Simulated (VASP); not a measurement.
# Cr2Ni (Fd-3m) in VASP: a series of runs

The runs below take Cr2Ni through single point, with PBE.

Everything below comes from runs of VASP 6.6.1. Logs are shortened: lines on timing, memory, paths and dates and some standing lists are left out, and cuts for length are marked.

## 1. The cell of the first run

Symmetry: Fd-3m, No. 227, cubic system. Conventional cell: a = 6.556 Å, b = 6.556 Å, c = 6.556 Å, α = 90.00°, β = 90.00°, γ = 90.00°. Within 3.1 Å of Cr (site symmetry -3m) lie 6 Cr at 2.32 Å and 6 Ni at 2.72 Å. Within 3.6 Å of Ni (site symmetry -43m) lie 12 Cr at 2.72 Å and 4 Ni at 2.84 Å.

## 2. Single point, PBE

INCAR

```
  ALGO = Fast
  EDIFF = 1E-7
  ENCUT = 520
  GGA = PE
  ISIF = 2
  ISMEAR = 0
  LASPH = True
  LCHARG = False
  LREAL = False
  LWAVE = False
  NBANDS = 43
  NELM = 80
  PREC = Accurate
  SIGMA = 0.1
```

KPOINTS

```
k-points
0
Gamma
  6 6 6
```

POSCAR

```
Cr2Ni
1.0
    0.0000000000      3.2781894464      3.2781894464
    3.2781894464      0.0000000000      3.2781894464
    3.2781894464      3.2781894464      0.0000000000
Cr Ni
4 2
Direct
    0.6250000000      0.6250000000      0.6250000000
    0.1250000000      0.6250000000      0.6250000000
    0.6250000000      0.6250000000      0.1250000000
    0.6250000000      0.1250000000      0.6250000000
    0.0000000000      0.0000000000      0.0000000000
    0.2500000000      0.2500000000      0.2500000000
```

Potentials or basis: VASP PAW PBE potentials, release 64 (Cr_pv, Ni).

The run is started by

```sh
cat potpaw_PBE.64/Cr_pv/POTCAR potpaw_PBE.64/Ni/POTCAR > POTCAR
mpirun -np 1 vasp_std > vasp.out
```

OUTCAR:

```text
EDIFF = 1E-7
   ENCUT = 520
   GGA = PE
   ISIF = 2
   ISMEAR = 0
   LASPH = True
   LREAL = False
   NELM = 80
   PREC = Accurate

 ion  position               nearest neighbor table
   1  0.625  0.625  0.625-   2 2.32   3 2.32   4 2.32   3 2.32   4 2.32   2 2.32   6 2.72   5 2.72
                             6 2.72   5 2.72   6 2.72   5 2.72
   2  0.125  0.625  0.625-   1 2.32   3 2.32   4 2.32   1 2.32   3 2.32   4 2.32   5 2.72   6 2.72
                             5 2.72   6 2.72   6 2.72   5 2.72
   3  0.625  0.625  0.125-   1 2.32   1 2.32   2 2.32   4 2.32   4 2.32   2 2.32   6 2.72   5 2.72
                             6 2.72   5 2.72   6 2.72   5 2.72
   4  0.625  0.125  0.625-   1 2.32   3 2.32   1 2.32   2 2.32   3 2.32   2 2.32   6 2.72   5 2.72
                             6 2.72   5 2.72   6 2.72   5 2.72
   5  0.000  0.000  0.000-   1 2.72   3 2.72   4 2.72   1 2.72   2 2.72   3 2.72   2 2.72   4 2.72
                             1 2.72   2 2.72   3 2.72   4 2.72   6 2.84   6 2.84   6 2.84   6 2.84
   6  0.250  0.250  0.250-   2 2.72   4 2.72   1 2.72   2 2.72   3 2.72   1 2.72   3 2.72   4 2.72
                             2 2.72   3 2.72   4 2.72   1 2.72   5 2.84   5 2.84   5 2.84   5 2.84

  LATTYP: Found a face centered cubic cell.
 ALAT       =     6.5563788928

  Lattice vectors:

 A1 = (   0.0000000000,   3.2781894464,   3.2781894464)
 A2 = (   3.2781894464,   0.0000000000,   3.2781894464)
 A3 = (   3.2781894464,   3.2781894464,   0.0000000000)

Analysis of symmetry for initial positions (statically):
=====================================================================
 Subroutine PRICEL returns:
 Original cell was already a primitive cell.

 Routine SETGRP: Setting up the symmetry group for a
 face centered cubic supercell.

 Subroutine GETGRP returns: Found 48 space group operations
 (whereof 24 operations were pure point group operations)
 out of a pool of 48 trial point group operations.

The static configuration has the point symmetry T_d .
 The point group associated with its full space group is O_h .

Analysis of symmetry for dynamics (positions and initial velocities):
=====================================================================
 Subroutine PRICEL returns:
 Original cell was already a primitive cell.

 Routine SETGRP: Setting up the symmetry group for a
 face centered cubic supercell.

 Subroutine GETGRP returns: Found 48 space group operations
 (whereof 24 operations were pure point group operations)
 out of a pool of 48 trial point group operations.

The dynamic configuration has the point symmetry T_d .
 The point group associated with its full space group is O_h .

 Subroutine INISYM returns: Found 48 space group operations
 (whereof 24 operations are pure point group operations),
 and found     1 'primitive' translations

----------------------------------------------------------------------------------------

                                     Primitive cell

  volume of cell :      70.4583

  direct lattice vectors                    reciprocal lattice vectors
     0.000000000  3.278189446  3.278189446    -0.152523217  0.152523217  0.152523217
     3.278189446  0.000000000  3.278189446     0.152523217 -0.152523217  0.152523217
     3.278189446  3.278189446  0.000000000     0.152523217  0.152523217 -0.152523217

  length of vectors
     4.636059975  4.636059975  4.636059975     0.264177961  0.264177961  0.264177961

  position of ions in fractional coordinates (direct lattice)
     0.625000000  0.625000000  0.625000000
     0.125000000  0.625000000  0.625000000
     0.625000000  0.625000000  0.125000000
     0.625000000  0.125000000  0.625000000
     0.000000000  0.000000000  0.000000000
     0.250000000  0.250000000  0.250000000

  ion indices of the primitive-cell ions
   primitive index   ion index
                 1           1
                 2           2
                 3           3
                 4           4
                 5           5
                 6           6

----------------------------------------------------------------------------------------

 KPOINTS: k-points

Automatic generation of k-mesh.
 Grid dimensions read from file:
 generate k-points for:    6    6    6

 Generating k-lattice:

  Cartesian coordinates                     Fractional coordinates (reciprocal lattice)
    -0.025420536  0.025420536  0.025420536     0.166666667  0.000000000  0.000000000
     0.025420536 -0.025420536  0.025420536     0.000000000  0.166666667  0.000000000
     0.025420536  0.025420536 -0.025420536     0.000000000  0.000000000  0.166666667

  Length of vectors
     0.044029660  0.044029660  0.044029660

  Shift w.r.t. Gamma in fractional coordinates (k-lattice)
     0.000000000  0.000000000  0.000000000

 Subroutine IBZKPT returns following result:
 ===========================================

 Found     16 irreducible k-points:

 Following reciprocal coordinates:
            Coordinates               Weight
  0.000000  0.000000  0.000000      1.000000
  0.166667  0.000000  0.000000      8.000000
  0.333333  0.000000  0.000000      8.000000
  0.500000  0.000000  0.000000      4.000000
  0.166667  0.166667  0.000000      6.000000
  0.333333  0.166667  0.000000     24.000000
[... 8 lines left out ...]
 -0.333333  0.333333  0.166667     24.000000
 -0.333333  0.500000  0.166667     12.000000
   k-points           NKPTS =     16   k-points in BZ     NKDIM =     16   number of bands    NBANDS=     43
   number of dos      NEDOS =    301   number of ions     NIONS =      6
   total plane-waves  NPLWV =  46656
   dimension x,y,z NGX =    36 NGY =   36 NGZ =   36
   dimension x,y,z NGXF=    72 NGYF=   72 NGZF=   72
   ions per type =               4   2
   NGX,Y,Z   is equivalent  to a cutoff of  12.91, 12.91, 12.91 a.u.
   NGXF,Y,Z  is equivalent  to a cutoff of  25.82, 25.82, 25.82 a.u.
 SYSTEM =  unknown system
   PREC   = accura    normal or accurate (medium, high low for compatibility)
   ISTART =      0    job   : 0-new  1-cont  2-samecut
   ICHARG =      2    charge: 1-file 2-atom 10-const
   ISPIN  =      1    spin polarized calculation?
   LNONCOLLINEAR =      F non collinear calculations
   LSORBIT =      F    spin-orbit coupling
   LASPH  =      T    aspherical Exc in radial PAW
   ENCUT  =  520.0 eV  38.22 Ry    6.18 a.u.   8.62  8.62  8.62*2*pi/ulx,y,z
   NELM   =     80;   NELMIN=  2; NELMDL= -5     # of ELM steps
   EDIFF  = 0.1E-06   stopping-criterion for ELM
   LREAL  =      F    real-space projection
   EDIFFG = 0.1E-05   stopping-criterion for IOM
   NSW    =      0    number of steps for IOM
   IBRION =     -1    ionic relax: 0-MD 1-quasi-New 2-CG
   NFREE  =      0    steps in history (QN), initial steepest desc. (CG)
   ISIF   =      2    stress and relaxation
   ISYM   =      2    0-nonsym 1-usesym 2-fastsym
   POTIM  = 0.5000    time-step for ionic-motion
   TEBEG  =    0.0;   TEEND  =   0.0 temperature during run
   PSTRESS=    0.0 pullay stress
   NELECT =      68.0000    total number of electrons
   NUPDOWN=      -1.0000    fix difference up-down
   EMIN   =  10.00;   EMAX   =-10.00  energy-range for DOS
   EFERMI =   0.00;   METHOD = LEGACY
   ISMEAR =     0;   SIGMA  =   0.10  broadening in eV -4-tet -1-fermi 0-gaus
   EFERMI_NEDOS =   21; number of points for ismear=-14 and -15
   IALGO  =     68    algorithm
   IMIX   =      4    mixing-type and parameters
     AMIX     =   0.40;   BMIX     =  1.00
     AMIX_MAG =   1.60;   BMIX_MAG =  1.00
  volume/ion in A,a.u.               =      11.74        79.25
  Fermi-wavevector in a.u.,A,eV,Ry     =   1.617833  3.057262 35.611677  2.617384
  Thomas-Fermi vector in A             =   2.712194
   LORBIT       =      0    0 simple, 1 ext, 2 COOP (PROOUT), +10 PAW based schemes
   GGA     = PE    functional components
   LHFCALC =     F    Hartree Fock is set to
   AEXX    =    0.0000 exact exchange contribution
   IVDW    =     0    specifies the selected vdW correction
   LEPSILON=     F    determine dielectric tensor
   LRPA    =     F    only Hartree local field effects (RPA)
 non-spin polarized calculation
 RMM-DIIS sequential band-by-band and
 Gauss-broadening in eV      SIGMA  =   0.10
  energy-cutoff  :      520.00
  volume of cell :       70.46
 maximum number of plane-waves:      1917
 NGX is ok and might be reduce to    36
   NGX = 17   NGY = 17   NGZ = 17

 number of electron      68.0000008 magnetization

 Free energy of the ion-electron system (eV)
  ---------------------------------------------------
  ext. energy  EPLUGINS =         0.00000000
  ---------------------------------------------------
  free energy    TOTEN  =       -47.43710263 eV

  energy without entropy =      -47.39181953  energy(sigma->0) =      -47.41446108

 E-fermi :   9.9675     XC(G=0): -13.2577

 val. band max:        9.9328752658   @ k =  -0.3333   0.1667   0.0000
 cond. band min:       9.9692568108   @ k =   0.3333   0.1667   0.0000
 fundamental gap:      0.0363815450
 Fermi energy:         9.9675088542

 k-point     1 :       0.0000    0.0000    0.0000
  band No.  band energies     occupation
      1     -34.1117      2.00000
      2     -33.4415      2.00000
      3     -33.4415      2.00000
      4     -33.4415      2.00000
      5     -33.2370      2.00000
      6     -33.2370      2.00000
[... 35 lines left out ...]
     42      13.4377      0.00000
     43      13.4377      0.00000

 k-point     2 :       0.1667    0.0000    0.0000
  band No.  band energies     occupation
      1     -34.0429      2.00000
      2     -33.4206      2.00000
      3     -33.4113      2.00000
      4     -33.4113      2.00000
      5     -33.2195      2.00000
      6     -33.2195      2.00000
[... 35 lines left out ...]
     42      12.6750      0.00000
     43      13.4409      0.00000

 k-point     3 :       0.3333    0.0000    0.0000
  band No.  band energies     occupation
      1     -33.8961      2.00000
      2     -33.3611      2.00000
      3     -33.3611      2.00000
      4     -33.3257      2.00000
      5     -33.1407      2.00000
      6     -33.1407      2.00000
[... 35 lines left out ...]
     42      11.8865      0.00000
     43      11.8865      0.00000

 k-point     4 :       0.5000    0.0000    0.0000
  band No.  band energies     occupation
      1     -33.8225      2.00000
      2     -33.3442      2.00000
      3     -33.3442      2.00000
      4     -33.1447      2.00000
      5     -33.0143      2.00000
      6     -33.0143      2.00000
[... 495 lines left out ...]
     42      11.8414      0.00000
     43      11.8505      0.00000

 k-point    15 :      -0.3333    0.3333    0.1667
  band No.  band energies     occupation
      1     -33.6402      2.00000
      2     -33.3628      2.00000
      3     -33.2363      2.00000
      4     -33.2169      2.00000
      5     -33.1921      2.00000
      6     -33.0121      2.00000
[... 35 lines left out ...]
     42      11.6114      0.00000
     43      11.6879      0.00000

 k-point    16 :      -0.3333    0.5000    0.1667
  band No.  band energies     occupation
      1     -33.4970      2.00000
      2     -33.4970      2.00000
      3     -33.2189      2.00000
      4     -33.2189      2.00000
      5     -33.0241      2.00000
      6     -33.0241      2.00000
[... 35 lines left out ...]
     42      11.5432      0.00000
     43      11.8849      0.00000

------------------------ aborting loop because EDIFF is reached ----------------------------------------

  FORCE on cell =-STRESS in cart. coord.  units (eV):
  Direction    XX          YY          ZZ          XY          YZ          ZX
  --------------------------------------------------------------------------------------
  -------------------------------------------------------------------------------------
  Total        0.1714272      0.1714272      0.1714272      0.0000000      0.0000000      0.0000000
  in kB        3.8981473      3.8981473      3.8981473      0.0000000      0.0000000      0.0000000
  external PRESSURE =       3.8981473 kB  Pullay stress =       0.0000000 kB

 VOLUME and BASIS-vectors are now :
 -----------------------------------------------------------------------------
  energy-cutoff  :      520.00
  volume of cell :       70.46
      direct lattice vectors                 reciprocal lattice vectors
     0.000000000  3.278189446  3.278189446    -0.152523217  0.152523217  0.152523217
     3.278189446  0.000000000  3.278189446     0.152523217 -0.152523217  0.152523217
     3.278189446  3.278189446  0.000000000     0.152523217  0.152523217 -0.152523217

 POSITION                                       TOTAL-FORCE (eV/Angst)
 -----------------------------------------------------------------------------------
      4.09774      4.09774      4.09774        -0.000000     -0.000000      0.000000
      4.09774      2.45864      2.45864        -0.000000     -0.000000      0.000000
      2.45864      2.45864      4.09774        -0.000000     -0.000000      0.000000
      2.45864      4.09774      2.45864        -0.000000     -0.000000      0.000000
      0.00000      0.00000      0.00000         0.000000      0.000000      0.000000
      1.63909      1.63909      1.63909        -0.000000     -0.000000     -0.000000
 -----------------------------------------------------------------------------------
    total drift:                                0.000000      0.000000      0.000000

  FREE ENERGIE OF THE ION-ELECTRON SYSTEM (eV)
  ---------------------------------------------------
  free  energy   TOTEN  =       -47.4371026262 eV

  energy  without entropy=      -47.3918195274  energy(sigma->0) =      -47.41446108
```

Run time: 1.8 min. Hardware: 1 thread of Intel Xeon Platinum 8375C at 2.90GHz (Ice Lake), shared host; peak memory 0.22 GiB.

Results:

| Item | Value |
| --- | --- |
| Free energy | -47.4371 eV |
| Pressure | 0.4 GPa |
| Band gap on the k mesh | zero (band 34 reaches 11.23 eV, above the bottom of band 35 at 9.71 eV) |

Caveat: the run has no spin polarisation. Spin polarisation is off, so any magnetic state and its effect on volume and gap are missing.

[end of part 1 of 2]
